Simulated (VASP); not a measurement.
# Si16Ge (a cell with a defect) in VASP: further runs

Runs on Si16Ge (a cell with a defect). Level: PBE. Tasks: single point.

All numbers are computed with VASP 6.6.1; they aren't measurements. Logs are shortened: lines on timing, memory, paths and dates and some standing lists are left out, and cuts for length are marked.

## 1. The cell of the first run

The cell holds a defect, 17 atoms: a = 7.679 Å, b = 7.679 Å, c = 7.679 Å, α = 60.00°, β = 60.00°, γ = 60.00°.

## 2. Single point, PBE

INCAR reads:

```
ALGO = Normal
EDIFF = 1E-6
ENCUT = 520
GGA = PE
ISIF = 2
ISMEAR = 0
LASPH = T
LCHARG = F
LREAL = Auto
LWAVE = F
NBANDS = 53
NELM = 100
PREC = Accurate
SIGMA = 0.02
```

KPOINTS reads:

```
k-points
0
Gamma
  2 2 2
```

POSCAR reads:

```
Si16Ge
1.0
    0.0000000000      5.4300000000      5.4300000000
    5.4300000000      0.0000000000      5.4300000000
    5.4300000000      5.4300000000      0.0000000000
Si Ge
16 1
Direct
   -0.0055967887     -0.0058637017      0.0055573964
    0.1224851417      0.1166935017      0.1367698216
    0.0000131711     -0.0002919111      0.4999766909
    0.1170779085      0.1221184942      0.6237009198
   -0.0027740664      0.5024707745      0.0027752620
    0.1273457716      0.6235982044      0.1239087201
   -0.0050602151      0.5047609755      0.4948669444
    0.1237500982      0.6364840324      0.6169839967
    0.5051103172     -0.0053525645      0.0050542799
    0.6238862717      0.1269992164      0.1248533402
    0.5027921542     -0.0030389589      0.4971720654
    0.6368095328      0.1233991509      0.6224274791
    0.5000257274      0.4996545432     -0.0000461256
    0.6248349334      0.6237027499      0.1237830808
    0.5056479495      0.5052905046      0.4943520195
    0.6239778241      0.6246094572      0.6272697273
    0.2500195687      0.2496796314      0.7499848815
```

Potentials or basis: VASP PAW PBE potentials, release 64 (Si, Ge_d).

Run with:

```console
$ cat potpaw_PBE.64/Si/POTCAR potpaw_PBE.64/Ge_d/POTCAR > POTCAR
$ mpirun -np 1 vasp_std > vasp.out
```

OUTCAR:

```text
EDIFF = 1E-6
   ENCUT = 520
   GGA = PE
   ISIF = 2
   ISMEAR = 0
   LASPH = T
   LREAL = Auto
   NELM = 100
   PREC = Accurate

 ion  position               nearest neighbor table
   1  0.994  0.994  0.006-  10 2.32   6 2.32   2 2.39   4 2.39  17 2.78
   2  0.122  0.117  0.137-   3 2.28   1 2.39   9 2.40   5 2.42  17 2.43
   3  0.000  1.000  0.500-   4 2.28  12 2.28   2 2.28   8 2.28
   4  0.117  0.122  0.624-   3 2.28   1 2.39   7 2.40  11 2.42  17 2.43
   5  0.997  0.502  0.003-   6 2.34  14 2.34   2 2.42   8 2.42  17 2.75
   6  0.127  0.624  0.124-   1 2.32   7 2.33   5 2.34  13 2.34
   7  0.995  0.505  0.495-   6 2.33  16 2.33   4 2.40   8 2.40  17 2.77
   8  0.124  0.636  0.617-   3 2.28  15 2.39   7 2.40   5 2.42  17 2.43
   9  0.505  0.995  0.005-  10 2.33  14 2.33  12 2.40   2 2.40  17 2.77
  10  0.624  0.127  0.125-   1 2.32   9 2.33  11 2.33  13 2.34
  11  0.503  0.997  0.497-  10 2.33  16 2.33  12 2.42   4 2.42  17 2.75
  12  0.637  0.123  0.622-   3 2.28  15 2.39   9 2.40  11 2.42  17 2.43
  13  0.500  0.500  1.000-  10 2.34   6 2.34  16 2.34  14 2.34
  14  0.625  0.624  0.124-  15 2.32   9 2.33   5 2.34  13 2.34
  15  0.506  0.505  0.494-  16 2.32  14 2.32  12 2.39   8 2.39  17 2.78
  16  0.624  0.625  0.627-  15 2.32   7 2.33  11 2.33  13 2.34
  17  0.250  0.250  0.750-   2 2.43   4 2.43  12 2.43   8 2.43  11 2.75   5 2.75   9 2.77   7 2.77
                             1 2.78  15 2.78

  LATTYP: Found a face centered cubic cell.
 ALAT       =    10.8600000000

  Lattice vectors:

 A1 = (   0.0000000000,   5.4300000000,   5.4300000000)
 A2 = (   5.4300000000,   0.0000000000,   5.4300000000)
 A3 = (   5.4300000000,   5.4300000000,   0.0000000000)

Analysis of symmetry for initial positions (statically):
=====================================================================
 Subroutine PRICEL returns:
 Original cell was already a primitive cell.

 Routine SETGRP: Setting up the symmetry group for a
 face centered cubic supercell.

 Subroutine GETGRP returns: Found  1 space group operations
 (whereof  1 operations were pure point group operations)
 out of a pool of 48 trial point group operations.

The static configuration has the point symmetry C_1 .

Analysis of symmetry for dynamics (positions and initial velocities):
=====================================================================
 Subroutine PRICEL returns:
 Original cell was already a primitive cell.

 Routine SETGRP: Setting up the symmetry group for a
 face centered cubic supercell.

 Subroutine GETGRP returns: Found  1 space group operations
 (whereof  1 operations were pure point group operations)
 out of a pool of 48 trial point group operations.

The dynamic configuration has the point symmetry C_1 .

 Subroutine INISYM returns: Found  1 space group operations
 (whereof  1 operations are pure point group operations),
 and found     1 'primitive' translations

----------------------------------------------------------------------------------------

                                     Primitive cell

  volume of cell :     320.2060

  direct lattice vectors                    reciprocal lattice vectors
     0.000000000  5.430000000  5.430000000    -0.092081031  0.092081031  0.092081031
     5.430000000  0.000000000  5.430000000     0.092081031 -0.092081031  0.092081031
     5.430000000  5.430000000  0.000000000     0.092081031  0.092081031 -0.092081031

  length of vectors
     7.679179644  7.679179644  7.679179644     0.159489025  0.159489025  0.159489025

  position of ions in fractional coordinates (direct lattice)
     0.994403211  0.994136298  0.005557396
     0.122485142  0.116693502  0.136769822
     0.000013171  0.999708089  0.499976691
     0.117077909  0.122118494  0.623700920
     0.997225934  0.502470774  0.002775262
     0.127345772  0.623598204  0.123908720
[... 9 lines left out ...]
     0.623977824  0.624609457  0.627269727
     0.250019569  0.249679631  0.749984881

  ion indices of the primitive-cell ions
   primitive index   ion index
                 1           1
                 2           2
                 3           3
                 4           4
                 5           5
                 6           6
[... 9 lines left out ...]
                16          16
                17          17

----------------------------------------------------------------------------------------

 KPOINTS: k-points

Automatic generation of k-mesh.
 Grid dimensions read from file:
 generate k-points for:    2    2    2

 Generating k-lattice:

  Cartesian coordinates                     Fractional coordinates (reciprocal lattice)
    -0.046040516  0.046040516  0.046040516     0.500000000  0.000000000  0.000000000
     0.046040516 -0.046040516  0.046040516     0.000000000  0.500000000  0.000000000
     0.046040516  0.046040516 -0.046040516     0.000000000  0.000000000  0.500000000

  Length of vectors
     0.079744512  0.079744512  0.079744512

  Shift w.r.t. Gamma in fractional coordinates (k-lattice)
     0.000000000  0.000000000  0.000000000

 Subroutine IBZKPT returns following result:
 ===========================================

 Found      8 irreducible k-points:

 Following reciprocal coordinates:
            Coordinates               Weight
  0.000000  0.000000  0.000000      1.000000
  0.500000  0.000000  0.000000      1.000000
  0.000000  0.500000  0.000000      1.000000
  0.000000  0.000000  0.500000      1.000000
  0.500000  0.500000  0.500000      1.000000
  0.500000  0.500000  0.000000      1.000000
  0.000000  0.500000  0.500000      1.000000
  0.500000  0.000000  0.500000      1.000000
   k-points           NKPTS =      8   k-points in BZ     NKDIM =      8   number of bands    NBANDS=     53
   number of dos      NEDOS =    301   number of ions     NIONS =     17
   total plane-waves  NPLWV = 216000
   dimension x,y,z NGX =    60 NGY =   60 NGZ =   60
   dimension x,y,z NGXF=   120 NGYF=  120 NGZF=  120
   ions per type =              16   1
   NGX,Y,Z   is equivalent  to a cutoff of  12.99, 12.99, 12.99 a.u.
   NGXF,Y,Z  is equivalent  to a cutoff of  25.98, 25.98, 25.98 a.u.
 SYSTEM =  unknown system
   PREC   = accura    normal or accurate (medium, high low for compatibility)
   ISTART =      0    job   : 0-new  1-cont  2-samecut
   ICHARG =      2    charge: 1-file 2-atom 10-const
   ISPIN  =      1    spin polarized calculation?
   LNONCOLLINEAR =      F non collinear calculations
   LSORBIT =      F    spin-orbit coupling
   LASPH  =      T    aspherical Exc in radial PAW
   ENCUT  =  520.0 eV  38.22 Ry    6.18 a.u.  14.28 14.28 14.28*2*pi/ulx,y,z
   NELM   =    100;   NELMIN=  2; NELMDL= -5     # of ELM steps
   EDIFF  = 0.1E-05   stopping-criterion for ELM
   LREAL  =      T    real-space projection
   EDIFFG = 0.1E-04   stopping-criterion for IOM
   NSW    =      0    number of steps for IOM
   IBRION =     -1    ionic relax: 0-MD 1-quasi-New 2-CG
   NFREE  =      0    steps in history (QN), initial steepest desc. (CG)
   ISIF   =      2    stress and relaxation
   ISYM   =      2    0-nonsym 1-usesym 2-fastsym
   POTIM  = 0.5000    time-step for ionic-motion
   TEBEG  =    0.0;   TEEND  =   0.0 temperature during run
   PSTRESS=    0.0 pullay stress
   NELECT =      78.0000    total number of electrons
   NUPDOWN=      -1.0000    fix difference up-down
   EMIN   =  10.00;   EMAX   =-10.00  energy-range for DOS
   EFERMI =   0.00;   METHOD = LEGACY
   ISMEAR =     0;   SIGMA  =   0.02  broadening in eV -4-tet -1-fermi 0-gaus
   EFERMI_NEDOS =   21; number of points for ismear=-14 and -15
   IALGO  =     38    algorithm
   IMIX   =      4    mixing-type and parameters
     AMIX     =   0.40;   BMIX     =  1.00
     AMIX_MAG =   1.60;   BMIX_MAG =  1.00
  volume/ion in A,a.u.               =      18.84       127.11
  Fermi-wavevector in a.u.,A,eV,Ry     =   1.022421  1.932096 14.222785  1.045345
  Thomas-Fermi vector in A             =   2.156100
   LORBIT       =      0    0 simple, 1 ext, 2 COOP (PROOUT), +10 PAW based schemes
   GGA     = PE    functional components
   LHFCALC =     F    Hartree Fock is set to
   AEXX    =    0.0000 exact exchange contribution
   IVDW    =     0    specifies the selected vdW correction
   LEPSILON=     F    determine dielectric tensor
   LRPA    =     F    only Hartree local field effects (RPA)
 non-spin polarized calculation
 Gauss-broadening in eV      SIGMA  =   0.02
  energy-cutoff  :      520.00
  volume of cell :      320.21
 maximum number of plane-waves:      8646
 NGX is ok and might be reduce to    60

 number of electron      77.9999997 magnetization

 Free energy of the ion-electron system (eV)
  ---------------------------------------------------
  ext. energy  EPLUGINS =         0.00000000
  ---------------------------------------------------
  free energy    TOTEN  =       -86.69276596 eV

  energy without entropy =      -86.69265939  energy(sigma->0) =      -86.69271268

 E-fermi :   6.9418     XC(G=0):  -9.7502

 val. band max:        6.9053758467   @ k =   0.0000   0.0000   0.0000
 cond. band min:       6.9796092314   @ k =   0.5000   0.5000   0.0000
 fundamental gap:      0.0742333847
 Fermi energy:         6.9417789631

 k-point     1 :       0.0000    0.0000    0.0000
  band No.  band energies     occupation
      1     -18.2670      2.00000
      2     -18.2668      2.00000
      3     -18.2661      2.00000
      4     -18.2549      2.00000
      5     -18.2510      2.00000
      6      -6.5236      2.00000
[... 43 lines left out ...]
     50       8.1193      0.00000
     51       9.0676      0.00000

 k-point     2 :       0.5000    0.0000    0.0000
  band No.  band energies     occupation
      1     -18.2670      2.00000
      2     -18.2668      2.00000
      3     -18.2661      2.00000
      4     -18.2549      2.00000
      5     -18.2510      2.00000
      6      -6.1908      2.00000
[... 43 lines left out ...]
     50       9.8238      0.00000
     51       9.9747      0.00000

 k-point     3 :       0.0000    0.5000    0.0000
  band No.  band energies     occupation
      1     -18.2670      2.00000
      2     -18.2668      2.00000
      3     -18.2661      2.00000
      4     -18.2549      2.00000
      5     -18.2510      2.00000
      6      -6.1910      2.00000
[... 43 lines left out ...]
     50       9.8247      0.00000
     51       9.9750      0.00000

 k-point     4 :       0.0000    0.0000    0.5000
  band No.  band energies     occupation
      1     -18.2670      2.00000
      2     -18.2668      2.00000
      3     -18.2661      2.00000
      4     -18.2549      2.00000
      5     -18.2510      2.00000
      6      -6.1908      2.00000
[... 43 lines left out ...]
     50       9.8239      0.00000
     51       9.9746      0.00000

 k-point     5 :       0.5000    0.5000    0.5000
  band No.  band energies     occupation
      1     -18.2670      2.00000
      2     -18.2668      2.00000
      3     -18.2661      2.00000
      4     -18.2549      2.00000
      5     -18.2510      2.00000
      6      -6.1908      2.00000
[... 43 lines left out ...]
     50       9.8237      0.00000
     51       9.9746      0.00000

 k-point     6 :       0.5000    0.5000    0.0000
  band No.  band energies     occupation
      1     -18.2670      2.00000
      2     -18.2668      2.00000
      3     -18.2661      2.00000
      4     -18.2549      2.00000
      5     -18.2510      2.00000
      6      -6.0814      2.00000
[... 43 lines left out ...]
     50      10.3136      0.00000
     51      10.3403      0.00000

 k-point     7 :       0.0000    0.5000    0.5000
  band No.  band energies     occupation
      1     -18.2670      2.00000
      2     -18.2668      2.00000
      3     -18.2661      2.00000
      4     -18.2549      2.00000
      5     -18.2510      2.00000
      6      -6.0889      2.00000
[... 43 lines left out ...]
     50      10.3350      0.00000
     51      10.3417      0.00000

 k-point     8 :       0.5000    0.0000    0.5000
  band No.  band energies     occupation
      1     -18.2670      2.00000
      2     -18.2668      2.00000
      3     -18.2661      2.00000
      4     -18.2549      2.00000
      5     -18.2510      2.00000
      6      -6.0830      2.00000
[... 43 lines left out ...]
     50      10.3122      0.00000
     51      10.3456      0.00000
 [bands above 51 left out]

------------------------ aborting loop because EDIFF is reached ----------------------------------------

  FORCE on cell =-STRESS in cart. coord.  units (eV):
  Direction    XX          YY          ZZ          XY          YZ          ZX
  --------------------------------------------------------------------------------------
  -------------------------------------------------------------------------------------
  Total       12.7595457     13.4982244     13.6899680      0.0040932      0.0040191     -0.0006403
  in kB       63.8434447     67.5394846     68.4988893      0.0204804      0.0201101     -0.0032037
  external PRESSURE =      66.6272729 kB  Pullay stress =       0.0000000 kB

 VOLUME and BASIS-vectors are now :
 -----------------------------------------------------------------------------
  energy-cutoff  :      520.00
  volume of cell :      320.21
      direct lattice vectors                 reciprocal lattice vectors
     0.000000000  5.430000000  5.430000000    -0.092081031  0.092081031  0.092081031
     5.430000000  0.000000000  5.430000000     0.092081031 -0.092081031  0.092081031
     5.430000000  5.430000000  0.000000000     0.092081031  0.092081031 -0.092081031

 POSITION                                       TOTAL-FORCE (eV/Angst)
 -----------------------------------------------------------------------------------
      5.42834      5.42979     10.79777        -0.002316      0.001803      0.000756
      1.37631      1.40775      1.29874         0.023637     -0.005002      0.017111
      8.14329      2.71494      5.42849        -0.000847      0.000960     -0.000387
      4.04980      4.02243      1.29884        -0.020150      0.001975      0.016556
      2.74349      5.43001      8.14335         0.000539     -0.001557      0.000258
      4.05896      1.36431      4.07763        -0.013086     -0.003508     -0.014958
[... 9 lines left out ...]
      6.79770      6.79427      6.77983         0.008788     -0.003479      0.011189
      5.42818      5.43002      2.71337         0.002332     -0.001095      0.001760
 -----------------------------------------------------------------------------------
    total drift:                                0.001770     -0.000748      0.003344

  FREE ENERGIE OF THE ION-ELECTRON SYSTEM (eV)
  ---------------------------------------------------
  free  energy   TOTEN  =       -86.6927659622 eV

  energy  without entropy=      -86.6926593896  energy(sigma->0) =      -86.69271268
```

It took 2.2 min on 1 thread of Intel Xeon 6975P-C (Granite Rapids), shared host; peak memory 0.49 GiB.

Results:

- Free energy: -86.6928 eV
- Pressure: 6.7 GPa
- Largest force: 0.030 eV/Å
- Band gap on the k mesh: zero (bands 39 and 40 overlap by 0.34 eV)

Forces on the atoms (eV/Å):
```
Si  -0.002  0.002  0.001
Si   0.024 -0.005  0.017
Si  -0.001  0.001  0.000
Si  -0.020  0.002  0.017
Si   0.001 -0.002  0.000
Si  -0.013 -0.004 -0.015
Si   0.001 -0.001  0.001
Si   0.022  0.006 -0.017
Si  -0.002  0.001 -0.002
Si   0.010  0.002 -0.013
Si  -0.001  0.002 -0.002
Si  -0.020 -0.005 -0.015
Si   0.003 -0.001  0.003
Si  -0.013  0.007  0.013
Si   0.000 -0.001 -0.001
Si   0.009 -0.003  0.011
Ge   0.002 -0.001  0.002
```

Stress tensor (GPa, compression positive):
```
6.38 0.00 0.00
0.00 6.75 0.00
0.00 0.00 6.85
```

Caveat: the k points lie up to 0.50 Å⁻¹ apart.

## 3. Single point, PBE

INCAR reads:

```
ALGO = Normal
EDIFF = 1E-7
ENCUT = 520
GGA = PE
ISIF = 2
ISMEAR = 0
LASPH = T
LCHARG = T
LELF = T
LREAL = Auto
LVHAR = T
LWAVE = F
NBANDS = 53
NELM = 80
PREC = Accurate
SIGMA = 0.02
```

KPOINTS is that of step 2.

POSCAR reads:

```
Si16Ge
1.0
    0.0000000000      5.4300000000      5.4300000000
    5.4300000000      0.0000000000      5.4300000000
    5.4300000000      5.4300000000      0.0000000000
Si Ge
16 1
Direct
    0.0009350195      0.0017302642      0.0003331323
    0.1251026019      0.1256667558      0.1248801943
    0.0012293606      0.0013909595      0.4975416452
    0.1219541749      0.1223346555      0.6281109401
    0.0003614509      0.4983579850      0.0006564691
    0.1192742895      0.6313404968      0.1191946596
   -0.0117822343      0.5077221239      0.5008088873
    0.1204377239      0.6301477138      0.6293817842
    0.4977798935      0.0009274900      0.0010402881
    0.6297147596      0.1208696608      0.1204127337
    0.5073375487     -0.0114976728      0.5036705130
    0.6308268194      0.1196555607      0.6306232196
    0.5008920154      0.5041343851     -0.0117425717
    0.6280859842      0.6286694534      0.1217805901
    0.5036643266      0.5012660845      0.5070364064
    0.6249681054      0.6252563481      0.6250078305
    0.3749295105      0.3751971556      0.3750223182
```

Potentials or basis: VASP PAW PBE potentials, release 64 (Si, Ge_d).

Run with:

```console
$ cat potpaw_PBE.64/Si/POTCAR potpaw_PBE.64/Ge_d/POTCAR > POTCAR
$ mpirun -np 1 vasp_std > vasp.out
```

Wall time 2.2 min (1 thread of Intel Xeon 6975P-C (Granite Rapids), shared host); peak memory 0.49 GiB.

It converged, with:

```
Free energy            : -86.6928 eV
Pressure               : 6.7 GPa
Largest force          : 0.021 eV/Å
Band gap on the k mesh : zero (bands 39 and 40 overlap by 0.33 eV)
```

Forces on the atoms (eV/Å):
```
Si  -0.001 -0.010  0.007
Si  -0.002  0.000 -0.002
Si  -0.001  0.011  0.006
Si   0.000 -0.002 -0.005
Si   0.001 -0.013 -0.009
Si  -0.001 -0.002  0.000
Si   0.009  0.011 -0.013
Si   0.001  0.002  0.000
Si  -0.001  0.012 -0.009
Si  -0.002 -0.002  0.001
Si  -0.008 -0.011 -0.013
Si   0.003  0.003  0.003
Si  -0.007  0.011  0.016
Si  -0.001  0.002  0.003
Si   0.010 -0.012  0.014
Si  -0.002  0.000 -0.002
Ge   0.003  0.000  0.005
```

Stress tensor (GPa, compression positive):
```
6.68 0.00 0.00
0.00 6.90 0.00
0.00 0.00 6.41
```

Levels at points of the mesh, in eV from the Fermi level:
```
           k point  band 37  band 38  band 39  band 40  band 41  band 42
(0.00, 0.00, 0.00)    -0.81    -0.79    -0.29    -0.27    -0.24    -0.03
(0.50, 0.00, 0.00)    -1.49    -1.48    -0.34     0.49     0.53     0.86
(0.00, 0.50, 0.00)    -1.49    -1.48    -0.34     0.49     0.53     0.85
(0.00, 0.00, 0.50)    -1.49    -1.48    -0.34     0.49     0.53     0.86
(0.50, 0.50, 0.50)    -1.49    -1.48    -0.34     0.48     0.53     0.86
(0.50, 0.50, 0.00)    -1.95    -1.35     0.06     0.78     0.99     1.03
(0.00, 0.50, 0.50)    -1.92    -1.32     0.05     0.78     0.98     1.04
(0.50, 0.00, 0.50)    -1.89    -1.30     0.03     0.79     1.02     1.02
```

Caveat: the k points lie up to 0.50 Å⁻¹ apart.

The gap in the log of VASP goes by the Fermi energy; the results here count the filled bands.